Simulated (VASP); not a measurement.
Wanted: the native input for a VASP 6.6.1 run.

- Task: single point
- Functional: r2SCAN
- Potentials or basis: VASP PAW PBE potentials, release 64 (Cu_sv_GW, O)
- Cutoff: 900 eV
- k mesh: 10 × 10 × 5
- Occupations: fermi-dirac, width 0.05 eV
- Spin: no spin polarisation
- Dipole correction: no
- Further INCAR settings: ALGO = Normal; EDIFF = 1e-06; NBANDS = 33

The system is CuO.

```xyz
4
Lattice="2.0324 -2.0309 0.1589 2.0324 2.0309 0.1589 -0.3946 0.0000 5.1045" Properties=species:S:1:pos:R:3 pbc="T T T"
Cu    0.8189   -1.0154    2.6317
Cu    1.0162    1.0154    0.0794
O     1.7365   -0.0011    3.9872
O     1.9338    0.0011    1.4350
```

One way to write it, as run:

POSCAR

```
CuO
1.0
    2.0324448269     -2.0308742494      0.1588637648
    2.0324448269      2.0308742494      0.1588637648
   -0.3946118121      0.0000000000      5.1045008747
Cu O
2 2
Direct
    0.5000000000      0.0000000000      0.5000000000
    0.0000000000      0.5000000000      0.0000000000
    0.5002593015      0.4997406985      0.7500000000
    0.4997406985      0.5002593015      0.2500000000
```

INCAR.step1

```
SYSTEM = CuO
ALGO = Normal ; EDIFF = 1E-5
ENCUT = 900 ; GGA = PE
GGA_COMPAT = .False. ; ISMEAR = -1
LASPH = .True. ; LCHARG = .False.
LREAL = .False. ; LWAVE = .True.
NBANDS = 33 ; NELM = 120
PREC = Accurate ; SIGMA = 0.05
```

INCAR.step2

```
SYSTEM = CuO
ALGO = Normal ; EDIFF = 1E-6
ENCUT = 900 ; GGA_COMPAT = .False.
ISIF = 2 ; ISMEAR = -1
ISTART = 1 ; LASPH = .True.
LCHARG = .True. ; LELF = .True.
LMIXTAU = .True. ; LREAL = .False.
LVHAR = .True. ; LWAVE = .False.
METAGGA = R2SCAN ; NBANDS = 33
NELM = 120 ; PREC = Accurate
SIGMA = 0.05
```

KPOINTS

```
k-points
0
Gamma
  10 10 5
  0 0 0
```

Potentials or basis: VASP PAW PBE potentials, release 64 (Cu_sv_GW, O).

The run is started by

```sh
$ cat potpaw_PBE.64/Cu_sv_GW/POTCAR potpaw_PBE.64/O/POTCAR > POTCAR
$ cp INCAR.step1 INCAR
$ mpirun -np 1 vasp_std > vasp.out
$ cp INCAR.step2 INCAR
$ mpirun -np 1 vasp_std > vasp.out
```

Results of the run:

```
Pressure               : 1.8 GPa
Band gap on the k mesh : zero (bands 25 and 26 overlap by 0.95 eV)
```

Caveat: the PAW data sets were made with another functional, which shifts forces and pressure a little; semilocal functionals often make such compounds metallic where correlation or magnetic order opens a gap, which also shifts bond lengths.

Run time: 11 min on 1 thread of Intel(R) Xeon(R) 6975P-C (Granite Rapids), with other jobs on the host, peak memory 0.52 GiB.
